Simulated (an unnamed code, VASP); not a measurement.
**One calculation of B5Pt, two programs**

```xyz
6
Lattice="4.3776 0.0000 0.0000 -2.1888 3.7911 0.0000 0.0000 0.0000 4.0230" Properties=species:S:1:pos:R:3 pbc="T T T"
B     2.1888    1.2637    2.0115
B     1.3858    0.0000    0.0000
B     1.4959    2.5910    0.0000
B    -0.6929    1.2001    0.0000
B     0.0000    2.5274    2.0115
Pt    0.0000    0.0000    2.0115
```

Change from the starting cell: species swapped into the Mg5Cu type (P-62m, No. 189).

Alike in both runs: task relaxation of cell and atoms; functional PBE; k mesh 6 × 6 × 4; occupations gaussian, width 0.1 eV; no spin polarisation.

```csv
,VASP,unnamed code
version,VASP 6.6.1,unnamed code
potentials or method,"VASP PAW PBE potentials, release 64 (B, Pt), cutoff 600 eV","scalar-relativistic, plane waves, PAW"
valence electrons in the cell,25,33
```

VASP gave:

| Item | Value |
| --- | --- |
| gap on the k mesh at the Fermi level, each at its own relaxed structure (eV) | none |
| relaxed volume (Å³/atom) | 8.79 |
| relaxed cell length with the largest relative difference (Å) | 5.050 |

Question: What did the unnamed code give for the same quantities?

Answer: gap on the k mesh at the Fermi level, each at its own relaxed structure (eV): none; relaxed volume (Å³/atom): 8.81; relaxed cell length with the largest relative difference (Å): 5.054.

A gap of «none» marks a metal or a gap that the smearing closes. VASP's potentials hold 25 valence electrons a cell and the unnamed code's 33, so a difference there can come from the potentials and not from the codes.

The k mesh is coarse, so the values compare programs but aren't converged. Neither program's run includes spin-orbit coupling. Noted on VASP's run: the volume moved by over 15 %.

Time and hardware:

- unnamed code: 75 s of wall time on 1 thread of an Arm Neoverse V2, started by `dft run input.yaml --threads 1 --pin off --max-ram 2560MiB --backend cpu --events-out ev --progress --plain --runs-dir out`.

Each time is that of a single run on a shared host, so it is rough. The unnamed code's time covers its whole relaxation, of 25 steps. The unnamed code was a development build.
